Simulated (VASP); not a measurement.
A run of VASP 6.6.1 is set up as follows.

Contents of INCAR:

```
SYSTEM = SbO5
PREC = Accurate
ENCUT = 600
EDIFF = 1E-6
ISMEAR = 0
SIGMA = 0.1
LREAL = .FALSE.
LASPH = .TRUE.
NELM = 120
ALGO = Normal
ISIF = 2
LWAVE = .FALSE.
LCHARG = .FALSE.
GGA = PE
NBANDS = 26
GGA_COMPAT = .FALSE.
```

The input KPOINTS:

```
Automatic mesh
0
G
  6 6 6
  0 0 0
```

The input POSCAR:

```
SbO5
1.0
    0.0000000000      3.0972051240      3.0972051240
    3.0972051240      0.0000000000      3.0972051240
    3.0972051240      3.0972051240      0.0000000000
Sb O
1 5
Direct
    0.0000000000      0.0000000000      0.0000000000
    0.2500000000      0.2500000000      0.2500000000
    0.6266935817      0.6266935817      0.6266935817
    0.1199192550      0.6266935817      0.6266935817
    0.6266935817      0.6266935817      0.1199192550
    0.6266935817      0.1199192550      0.6266935817
```

Potentials or basis: VASP PAW PBE potentials, release 64 (Sb, O).

Launch:

```console
$ cat potpaw_PBE.64/Sb/POTCAR potpaw_PBE.64/O/POTCAR > POTCAR
$ mpirun -np 1 vasp_std > vasp.out
```

Question: What does it give for the band gap on the k mesh?

Answer: Zero (an odd number of electrons rules out a gap without spin polarisation).

Question: Estimate the pressure.

Answer: -1.3 GPa.

Forces on the atoms (eV/Å):
```
Sb   0.000  0.000  0.000
O    0.000  0.000  0.000
O   -0.020 -0.020 -0.020
O   -0.020  0.020  0.020
O    0.020  0.020 -0.020
O    0.020 -0.020  0.020
```

Caveat: spin-orbit coupling is left out, which moves the levels of the heavy elements; an odd number of electrons without spin polarisation forces a metal; a magnetic or distorted state may lie lower.

Timing: the PBE single point behind this (6 atoms in its input) took 32 s (wall time) on one MPI rank of Intel Xeon (Emerald Rapids). The host was shared with other jobs.
